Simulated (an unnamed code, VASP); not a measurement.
## InAs: VASP beside the unnamed code

The input POSCAR:

```
InAs
1.0
    0.0000000000      3.0545915928      3.0545915928
    3.0545915928      0.0000000000      3.0545915928
    3.0545915928      3.0545915928      0.0000000000
In As
1 1
Direct
    0.0000000000      0.0000000000      0.0000000000
    0.2500000000      0.2500000000      0.2500000000
```

Contents of INCAR.step1:

```
  PREC = Accurate
  ENCUT = 520
  EDIFF = 1E-5
  ISMEAR = -1
  SIGMA = 0.02
  LREAL = F
  LASPH = T
  NELM = 60
  ALGO = Normal
  ISIF = 2
  LWAVE = T
  LCHARG = F
  NBANDS = 16
  GGA = PE
```

The input INCAR.step2:

```
  PREC = Accurate
  ENCUT = 520
  EDIFF = 1E-7
  ISMEAR = -1
  SIGMA = 0.02
  LREAL = F
  LASPH = T
  NELM = 60
  ALGO = Normal
  ISIF = 2
  LWAVE = F
  LCHARG = F
  GGA = PE
  LHFCALC = T
  AEXX = 0.35
  PRECFOCK = Normal
  NBANDS = 16
  ISTART = 1
```

Contents of KPOINTS:

```
Automatic mesh
0
Gamma
  4 4 4
```

Input for the unnamed code:

```yaml
crystal:
  lattice:
    - [0.0, 3.0545915928, 3.0545915928]
    - [3.0545915928, 0.0, 3.0545915928]
    - [3.0545915928, 3.0545915928, 0.0]
  atoms:
    - { symbol: In, position: [0.0, 0.0, 0.0] }
    - { symbol: As, position: [0.25, 0.25, 0.25] }
kpoints:
  mp_grid: { grid: [4, 4, 4] }
hamiltonian:
  xc: { exchange: pbe, correlation: pbe, exx: { coeff: 0.35 } }
scf:
  occupations: { method: fermi_dirac, width: 0.02 }
  n_extra_bands: 4
output:
  forces: true
  stress: true
  eigenvalues: true
```

Alike in both runs: task single point; functional PBE-based global hybrid with a share of 0.35 of exact exchange; k mesh 4 × 4 × 4; occupations fermi-dirac, width 0.02 eV; no spin polarisation.

|  | VASP | unnamed code |
| --- | --- | --- |
| version | VASP 6.6.1 | unnamed code |
| potentials or method | VASP PAW PBE potentials, release 64 (In_d, As) | plane waves |
| plane-wave cutoff (eV) | 520 | 420 |
| valence electrons in the cell | 18 | 28 |

|  | VASP | unnamed code | unnamed code less VASP |
| --- | --- | --- | --- |
| gap on the k mesh at the Fermi level (eV) | 1.70 | 1.63 | -0.069 |
| pressure (GPa) | -1.2 | -0.9 | +0.33 |

VASP's potentials were made for PBE, not for PBE-based global hybrid. VASP's potentials hold 18 valence electrons a cell and the unnamed code's 28, so a difference there can come from the potentials and not from the codes. The unnamed code's warnings: stress exchange threshold loose, stress scf threshold loose.

The k mesh is coarse, so the values compare programs but aren't converged.

Time and hardware:

|  | VASP | unnamed code |
| --- | --- | --- |
| wall time | not given | 20 s |
| run on | 1 core | 4 threads |
| processor | Intel Xeon Platinum 8488C (Sapphire Rapids) | not recorded |
| launch command | `mpirun -np 1 vasp_std > vasp.out` | `dft run input.yaml --threads 4 --pin off --max-ram 3686MiB --backend cpu --events-out ev --progress --plain --runs-dir out` |

Each run was timed once on a host shared with other jobs, which can slow it. A run may also have computed things that aren't shown. The unnamed code was a development build. These times show the scale of the cost.
